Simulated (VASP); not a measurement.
Set up this calculation in VASP 6.6.1, as the native input.

```yaml
Task: electric field gradients
Functional: revPBE
Potentials_or_basis: VASP PAW PBE potentials, release 64 (Sn_d, Pt)
Cutoff: 400 eV
k_mesh: 9 × 9 × 9
Occupations: fermi-dirac, width 0.05 eV
Spin: no spin polarisation
Dipole_correction: no
Further_INCAR_settings: ALGO = Normal; EDIFF = 1e-08; NBANDS = 30
```

The structure of SnPt3 lies in POSCAR:

```
SnPt3
1.0
    4.0066311527      0.0000000000      0.0000000000
    0.0000000000      4.0066311527      0.0000000000
    0.0000000000      0.0000000000      4.0066311527
Sn Pt
1 3
Direct
    0.0000000000      0.0000000000      0.0000000000
    0.0000000000      0.5000000000      0.5000000000
    0.5000000000      0.0000000000      0.5000000000
    0.5000000000      0.5000000000      0.0000000000
```

These files were run (other wordings do the same):

INCAR

```
PREC = Accurate
ENCUT = 400
EDIFF = 1E-8
ISMEAR = -1
SIGMA = 0.05
LREAL = False
LASPH = True
NELM = 120
ALGO = Normal
ISIF = 2
LWAVE = False
LCHARG = False
GGA = RE
LEFG = True
NBANDS = 30
GGA_COMPAT = False
```

KPOINTS

```
regular mesh
0
Gamma
  9 9 9
```

Potentials or basis: VASP PAW PBE potentials, release 64 (Sn_d, Pt).

The run is started by

```console
$ cat potpaw_PBE.64/Sn_d/POTCAR potpaw_PBE.64/Pt/POTCAR > POTCAR
$ mpirun -np 1 vasp_std > vasp.out
```

It gave:

- Pressure: 11.4 GPa
- Band gap on the k mesh: zero (bands 22 and 23 overlap by 0.41 eV)
- Largest electric field gradient by atom: Sn -0.0; Pt -140.5 V/Å²

Caveat: the cell stands under pressure; without QUAD_EFG the Cq values of the log hold for a quadrupole moment of 1 mb, not for the nuclei; the PAW data sets were made with another functional, which shifts forces and pressure a little; spin-orbit coupling is left out, which moves the levels of the heavy elements.

It took 83 s on 1 thread of Intel Xeon 8481C, with other jobs on the host, peak memory 0.18 GiB.
